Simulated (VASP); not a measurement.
# MgO (rocksalt type) (Fm-3m) in VASP: a series of runs

MgO (rocksalt type) is run at these levels: LDA; tasks: relaxation of cell and atoms, single point.

Everything below comes from runs of VASP 6.6.1. Logs are shortened: lines on timing, memory, paths and dates and some standing lists are left out, and cuts for length are marked.

## 1. The cell of the first run

It takes space group Fm-3m (No. 225, cubic). The conventional cell has a = 4.309 Å, b = 4.309 Å, c = 4.309 Å, α = 90.00°, β = 90.00°, γ = 90.00°. Mg (site symmetry m-3m) has 6 O at 2.15 Å within 2.9 Å. Within 2.9 Å of O (site symmetry m-3m) lie 6 Mg at 2.15 Å.

## 2. Relaxation of cell and atoms, LDA

INCAR

```
PREC = Accurate
ENCUT = 600
EDIFF = 1E-7
ISMEAR = -1
SIGMA = 0.02
LREAL = False
LASPH = True
NELM = 120
ALGO = Normal
ISIF = 3
LWAVE = False
LCHARG = False
IBRION = 2
NSW = 60
EDIFFG = -0.005
GGA_COMPAT = False
NELMIN = 4
```

KPOINTS

```
Automatic mesh
0
Gamma
  13 13 13
```

POSCAR

```
MgO
1.0
    0.0000000000      2.1544346900      2.1544346900
    2.1544346900      0.0000000000      2.1544346900
    2.1544346900      2.1544346900      0.0000000000
Mg O
1 1
Direct
    0.0000000000      0.0000000000      0.0000000000
    0.5000000000      0.5000000000      0.5000000000
```

Potentials or basis: VASP PAW LDA potentials, release 64 (Mg, O).

Started as:

```bash
$ cat potpaw_LDA.64/Mg/POTCAR potpaw_LDA.64/O/POTCAR > POTCAR
$ mpirun -np 1 vasp_std > vasp.out
```

OUTCAR:

```text
PREC = Accurate
   ENCUT = 600
   EDIFF = 1E-7
   ISMEAR = -1
   LREAL = False
   LASPH = True
   NELM = 120
   ISIF = 3
   IBRION = 2
   NSW = 60
   EDIFFG = -0.005
   NELMIN = 4

 ion  position               nearest neighbor table
   1  0.000  0.000  0.000-   2 2.15   2 2.15   2 2.15   2 2.15   2 2.15   2 2.15
   2  0.500  0.500  0.500-   1 2.15   1 2.15   1 2.15   1 2.15   1 2.15   1 2.15

  LATTYP: Found a face centered cubic cell.
 ALAT       =     4.3088693800

  Lattice vectors:

 A1 = (   0.0000000000,   2.1544346900,   2.1544346900)
 A2 = (   2.1544346900,   0.0000000000,   2.1544346900)
 A3 = (   2.1544346900,   2.1544346900,   0.0000000000)

Analysis of symmetry for initial positions (statically):
=====================================================================
 Subroutine PRICEL returns:
 Original cell was already a primitive cell.

 Routine SETGRP: Setting up the symmetry group for a
 face centered cubic supercell.

 Subroutine GETGRP returns: Found 48 space group operations
 (whereof 48 operations were pure point group operations)
 out of a pool of 48 trial point group operations.

The static configuration has the point symmetry O_h .

Analysis of symmetry for dynamics (positions and initial velocities):
=====================================================================
 Subroutine PRICEL returns:
 Original cell was already a primitive cell.

 Routine SETGRP: Setting up the symmetry group for a
 face centered cubic supercell.

 Subroutine GETGRP returns: Found 48 space group operations
 (whereof 48 operations were pure point group operations)
 out of a pool of 48 trial point group operations.

The dynamic configuration has the point symmetry O_h .

 Subroutine INISYM returns: Found 48 space group operations
 (whereof 48 operations are pure point group operations),
 and found     1 'primitive' translations

----------------------------------------------------------------------------------------

                                     Primitive cell

  volume of cell :      20.0000

  direct lattice vectors                    reciprocal lattice vectors
     0.000000000  2.154434690  2.154434690    -0.232079442  0.232079442  0.232079442
     2.154434690  0.000000000  2.154434690     0.232079442 -0.232079442  0.232079442
     2.154434690  2.154434690  0.000000000     0.232079442  0.232079442 -0.232079442

  length of vectors
     3.046830758  3.046830758  3.046830758     0.401973384  0.401973384  0.401973384

[... 95 lines left out ...]
   ISMEAR =    -1;   SIGMA  =   0.02  broadening in eV -4-tet -1-fermi 0-gaus
   EFERMI_NEDOS =   21; number of points for ismear=-14 and -15
   IALGO  =     38    algorithm
   IMIX   =      4    mixing-type and parameters
     AMIX     =   0.40;   BMIX     =  1.00
     AMIX_MAG =   1.60;   BMIX_MAG =  1.00
  volume/ion in A,a.u.               =      10.00        67.48
  Fermi-wavevector in a.u.,A,eV,Ry     =   1.206225  2.279434 19.796173  1.454978
  Thomas-Fermi vector in A             =   2.341898
   LORBIT       =      0    0 simple, 1 ext, 2 COOP (PROOUT), +10 PAW based schemes
   GGA     = CA    functional components
   LHFCALC =     F    Hartree Fock is set to
   AEXX    =    0.0000 exact exchange contribution
   IVDW    =     0    specifies the selected vdW correction
   LEPSILON=     F    determine dielectric tensor
   LRPA    =     F    only Hartree local field effects (RPA)
 conjugate gradient relaxation of ions
 non-spin polarized calculation
  energy-cutoff  :      600.00
  volume of cell :       20.00
 maximum number of plane-waves:       684
   NGX = 13   NGY = 13   NGZ = 13

--------------------------------------- Ionic step        1  -------------------------------------------

 number of electron       7.9999998 magnetization

 Free energy of the ion-electron system (eV)
  ---------------------------------------------------
  ext. energy  EPLUGINS =         0.00000000
  ---------------------------------------------------
  free energy    TOTEN  =       -13.32793971 eV

  energy without entropy =      -13.32793971  energy(sigma->0) =      -13.32793971

------------------------ aborting loop because EDIFF is reached ----------------------------------------

  FORCE on cell =-STRESS in cart. coord.  units (eV):
  Direction    XX          YY          ZZ          XY          YZ          ZX
  --------------------------------------------------------------------------------------
  -------------------------------------------------------------------------------------
  Total       -2.0682917     -2.0682917     -2.0682917      0.0000000      0.0000000      0.0000000
  in kB     -165.6885073   -165.6885073   -165.6885073      0.0000000      0.0000000      0.0000000
  external PRESSURE =    -165.6885073 kB  Pullay stress =       0.0000000 kB
[... 59 lines left out ...]
--------------------------------------- Ionic step        3  -------------------------------------------

 number of electron       7.9999999 magnetization

 Free energy of the ion-electron system (eV)
  ---------------------------------------------------
  ext. energy  EPLUGINS =         0.00000000
  ---------------------------------------------------
  free energy    TOTEN  =       -13.45497642 eV

  energy without entropy =      -13.45497642  energy(sigma->0) =      -13.45497642

 E-fermi :   3.6361     XC(G=0): -11.8335

 val. band max:        3.2646560237   @ k =   0.0000   0.0000   0.0000
 cond. band min:       8.4234518059   @ k =   0.0000   0.0000   0.0000
 fundamental gap:      5.1587957822
 Fermi energy:         3.6360726789

 k-point     1 :       0.0000    0.0000    0.0000
  band No.  band energies     occupation
      1     -14.0038      2.00000
      2       3.2647      2.00000
      3       3.2647      2.00000
      4       3.2647      2.00000
      5       8.4235      0.00000
      6      19.0631      0.00000
      7      19.0631      0.00000
      8      19.0631      0.00000
[... 243 lines left out ...]
 k-point    24 :       0.4615    0.1538    0.0000
  band No.  band energies     occupation
      1     -12.5459      2.00000
      2      -1.0777      2.00000
      3       1.9008      2.00000
      4       2.3739      2.00000
      5      12.2751      0.00000
      6      15.6071      0.00000
      7      18.0425      0.00000
      8      20.4608      0.00000

 [... further k-points ...]

------------------------ aborting loop because EDIFF is reached ----------------------------------------

  FORCE on cell =-STRESS in cart. coord.  units (eV):
  Direction    XX          YY          ZZ          XY          YZ          ZX
  --------------------------------------------------------------------------------------
  -------------------------------------------------------------------------------------
  Total        0.0043459      0.0043459      0.0043459     -0.0000000      0.0000000      0.0000000
  in kB        0.3916957      0.3916957      0.3916957     -0.0000000      0.0000000      0.0000000
  external PRESSURE =       0.3916957 kB  Pullay stress =       0.0000000 kB
[... 17 lines left out ...]
  FREE ENERGIE OF THE ION-ELECTRON SYSTEM (eV)
  ---------------------------------------------------
  free  energy   TOTEN  =       -13.4549764207 eV

  energy  without entropy=      -13.4549764207  energy(sigma->0) =      -13.45497642

 reached required accuracy - stopping structural energy minimisation
```

It took 11 s on 1 thread of Intel Xeon (Emerald Rapids), shared host; peak memory 0.15 GiB.

What came out:

| Item | Value |
| --- | --- |
| Free energy | -13.4550 eV |
| Relaxed volume | 8.89 Å³/atom |
| Relaxed cell | a = 2.929 Å, b = 2.929 Å, c = 2.929 Å, α = 60.00°, β = 60.00°, γ = 60.00° |
| Space group after relaxing (to 0.1 Å) | Fm-3m (No. 225) |
| Energy gained by relaxing | 63.5 meV/atom |
| Ionic steps | 3 |
| Pressure after relaxing | 0.0 GPa |
| Band gap on the k mesh | 5.16 eV |

The path:
```
step  energy change (eV)  largest force (eV/Å)  pressure (GPa)  volume (Å³)
   1              0.0000                0.0000          -16.57        20.00
   2             -0.1138                0.0000            6.96        17.15
   3             -0.1270                0.0000            0.04        17.78
```

Final structure:
```
Mg O
1.0
     0.00000    2.07143    2.07143
     2.07143    0.00000    2.07143
     2.07143    2.07143    0.00000
Mg O
1 1
Cartesian
  0.0000 0.0000 0.0000
  2.0714 2.0714 2.0714
```

Levels at points of the mesh, in eV from the valence-band top:
```
           k point  band 2  band 3  band 4  band 5  band 6  band 7
(0.00, 0.00, 0.00)    0.00    0.00    0.00    5.16   15.80   15.80
```

Caveat: an odd mesh through Γ misses points on the zone boundary, where band edges can lie.

## 3. Single point, LDA

This run uses another cell than the first one, of 8.99 Å³/atom.

INCAR

```
SYSTEM = MgO
ALGO = Normal
EDIFF = 1E-6
ENCUT = 600
GGA = CA
GGA_COMPAT = .FALSE.
ISIF = 2
ISMEAR = -1
LASPH = .TRUE.
LCHARG = .FALSE.
LREAL = .FALSE.
LWAVE = .FALSE.
NBANDS = 11
NELM = 120
PREC = Accurate
SIGMA = 0.02
```

KPOINTS

```
k-points
0
G
  13 13 13
  0 0 0
```

POSCAR

```
MgO
1.0
    0.0000000000      2.0796191498      2.0796191498
    2.0796191498      0.0000000000      2.0796191498
    2.0796191498      2.0796191498      0.0000000000
Mg O
1 1
Direct
    0.0000000000      0.0000000000      0.0000000000
    0.5000000000      0.5000000000      0.5000000000
```

Potentials or basis: VASP PAW LDA potentials, release 64 (Mg, O).

Started as:

```bash
$ cat potpaw_LDA.64/Mg/POTCAR potpaw_LDA.64/O/POTCAR > POTCAR
$ mpirun -np 1 vasp_std > vasp.out
```

OUTCAR:

```text
SYSTEM = MgO
   EDIFF = 1E-6
   ENCUT = 600
   GGA = CA
   ISIF = 2
   ISMEAR = -1
   LASPH = .TRUE.
   LREAL = .FALSE.
   NELM = 120
   PREC = Accurate

 ion  position               nearest neighbor table
   1  0.000  0.000  0.000-   2 2.08   2 2.08   2 2.08   2 2.08   2 2.08   2 2.08
   2  0.500  0.500  0.500-   1 2.08   1 2.08   1 2.08   1 2.08   1 2.08   1 2.08

  LATTYP: Found a face centered cubic cell.
 ALAT       =     4.1592382996

  Lattice vectors:

 A1 = (   0.0000000000,   2.0796191498,   2.0796191498)
 A2 = (   2.0796191498,   0.0000000000,   2.0796191498)
 A3 = (   2.0796191498,   2.0796191498,   0.0000000000)

Analysis of symmetry for initial positions (statically):
=====================================================================
 Subroutine PRICEL returns:
 Original cell was already a primitive cell.

 Routine SETGRP: Setting up the symmetry group for a
 face centered cubic supercell.

 Subroutine GETGRP returns: Found 48 space group operations
 (whereof 48 operations were pure point group operations)
 out of a pool of 48 trial point group operations.

The static configuration has the point symmetry O_h .

[... 171 lines left out ...]
      4       3.1714      2.00000
      5       8.2076      0.00000
      6      18.9048      0.00000
      7      18.9048      0.00000
      8      18.9048      0.00000
      9      23.0294      0.00000
     10      24.7203      0.00000
     11      24.7203      0.00000
[... 309 lines left out ...]
 k-point    24 :       0.4615    0.1538    0.0000
  band No.  band energies     occupation
      1     -12.6059      2.00000
      2      -1.1239      2.00000
      3       1.8286      2.00000
      4       2.2957      2.00000
      5      12.0951      0.00000
      6      15.4043      0.00000
      7      17.8206      0.00000
      8      20.2330      0.00000
      9      23.1582      0.00000
     10      26.6230      0.00000
     11      27.4525      0.00000

 [... further k-points ...]

------------------------ aborting loop because EDIFF is reached ----------------------------------------

  FORCE on cell =-STRESS in cart. coord.  units (eV):
  Direction    XX          YY          ZZ          XY          YZ          ZX
  --------------------------------------------------------------------------------------
  -------------------------------------------------------------------------------------
  Total       -0.2198651     -0.2198651     -0.2198651      0.0000000      0.0000000      0.0000000
  in kB      -19.5832783    -19.5832783    -19.5832783      0.0000000      0.0000000      0.0000000
  external PRESSURE =     -19.5832783 kB  Pullay stress =       0.0000000 kB

 VOLUME and BASIS-vectors are now :
 -----------------------------------------------------------------------------
  energy-cutoff  :      600.00
  volume of cell :       17.99
      direct lattice vectors                 reciprocal lattice vectors
     0.000000000  2.079619150  2.079619150    -0.240428638  0.240428638  0.240428638
     2.079619150  0.000000000  2.079619150     0.240428638 -0.240428638  0.240428638
     2.079619150  2.079619150  0.000000000     0.240428638  0.240428638 -0.240428638

 POSITION                                       TOTAL-FORCE (eV/Angst)
 -----------------------------------------------------------------------------------
      0.00000      0.00000      0.00000         0.000000      0.000000      0.000000
      2.07962      2.07962      2.07962        -0.000000     -0.000000      0.000000
 -----------------------------------------------------------------------------------
    total drift:                               -0.000000     -0.000000      0.000000

  FREE ENERGIE OF THE ION-ELECTRON SYSTEM (eV)
  ---------------------------------------------------
  free  energy   TOTEN  =       -13.4481940401 eV

  energy  without entropy=      -13.4481940401  energy(sigma->0) =      -13.44819404
```

It took 9.4 s on 1 thread of Intel Xeon 8481C, shared host; peak memory 0.14 GiB.

Results:

```yaml
Free_energy: -13.4482 eV
Pressure: -2.0 GPa
Band_gap_on_the_k_mesh: 5.04 eV
```

Levels at points of the mesh, in eV from the valence-band top:
```tsv
k point	band 1	band 2	band 3	band 4	band 5	band 6	band 7	band 8	band 9
(0.00, 0.00, 0.00)	-17.20	0.00	0.00	0.00	5.04	15.73	15.73	15.73	19.86
```

Caveat: an odd mesh through Γ misses points on the zone boundary, where band edges can lie.
